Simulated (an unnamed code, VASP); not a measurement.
Two plane-wave programs on PtSe2

Contents of POSCAR:

```
PtSe2
1.0
    3.6540773592      0.0000000000      0.0000000000
   -1.8270386796      3.1645238204      0.0000000000
    0.0000000000      0.0000000000      5.1716134674
Pt Se
1 2
Direct
    0.0000000000      0.0000000000      0.0000000000
    0.3333333333      0.6666666667      0.2571695964
    0.6666666667      0.3333333333      0.7428304036
```

INCAR.step1

```
  PREC = Accurate
  ENCUT = 520
  EDIFF = 1E-5
  ISMEAR = -1
  SIGMA = 0.02
  LREAL = False
  LASPH = True
  NELM = 80
  ALGO = Normal
  ISIF = 2
  LWAVE = True
  LCHARG = False
  GGA = PE
  NBANDS = 18
  KPAR = 4
```

INCAR.step2

```
  PREC = Accurate
  ENCUT = 520
  EDIFF = 1E-7
  ISMEAR = -1
  SIGMA = 0.02
  LREAL = False
  LASPH = True
  NELM = 80
  ALGO = Normal
  ISIF = 2
  LWAVE = False
  LCHARG = False
  GGA = PE
  LHFCALC = True
  HFSCREEN = 0.2079
  PRECFOCK = Normal
  ISTART = 1
  NBANDS = 18
  KPAR = 4
```

File KPOINTS:

```
regular mesh
0
Gamma
  6 6 4
```

Input for the unnamed code:

```yaml
crystal:
  lattice:
    - [3.6540773592, 0.0, 0.0]
    - [-1.8270386796, 3.1645238204, 0.0]
    - [0.0, 0.0, 5.1716134674]
  atoms:
    - { symbol: Pt, position: [0.0, 0.0, 0.0] }
    - { symbol: Se, position: [0.3333333333, 0.6666666667, 0.2571695964] }
    - { symbol: Se, position: [0.6666666667, 0.3333333333, 0.7428304036] }
kpoints:
  mp_grid: { grid: [6, 6, 4] }
  band_path:
    path:
      - [0.0, 0.0, 0.0]
      - [0.5, 0.0, 0.0]
      - [0.3333333333, 0.3333333333, 0.0]
      - [0.0, 0.0, 0.5]
      - [0.5, 0.0, 0.5]
      - [0.3333333333, 0.3333333333, 0.5]
      - [0.0, 0.25, 0.3333333333]
      - [0.0, 0.286458, 0.294271]
    npoints: 1
hamiltonian:
  xc: hse06
scf:
  occupations: { method: fermi_dirac, width: 0.02 }
  n_extra_bands: 4
output:
  forces: true
  stress: true
  eigenvalues: true
```

Change from the starting cell: hydrostatic strain -2.0%.

Alike in both runs: task single point; functional HSE06; k mesh 6 × 6 × 4; occupations fermi-dirac, width 0.02 eV; no spin polarisation.

```csv
,VASP,unnamed code
version,VASP 6.6.1,unnamed code
potentials or method,"VASP PAW PBE potentials, release 64 (Pt, Se)","plane waves, PAW"
plane-wave cutoff (eV),520,420
valence electrons in the cell,22,50
```

```csv
,VASP,unnamed code,unnamed code less VASP
pressure (GPa),3.8,4.0,+0.23
"traceless stress, the component that is largest in VASP (GPa)",-2.39,-2.47,-0.075
rms of the force components (eV/Å),0.146,0.142,-0.0036
```

Atom by atom the forces differ by 0.004 eV/Å (rms over components). VASP's potentials hold 22 valence electrons a cell and the unnamed code's 50, so a difference there can come from the potentials and not from the codes. The unnamed code's warnings: filled band counts differ across k points, stress exchange threshold loose, stress scf threshold loose.

Spin-orbit coupling is off throughout.

Run times:

- unnamed code: 96 s of wall time on 2 threads of an Arm Neoverse V2, started by `dft run input.yaml --threads 2 --pin off --max-ram 2211MiB --backend cpu --events-out ev --progress --plain --runs-dir out`.

Each time is that of a single run on a shared host, so it is rough. A time includes anything else that the run computed. The unnamed code was a development build.
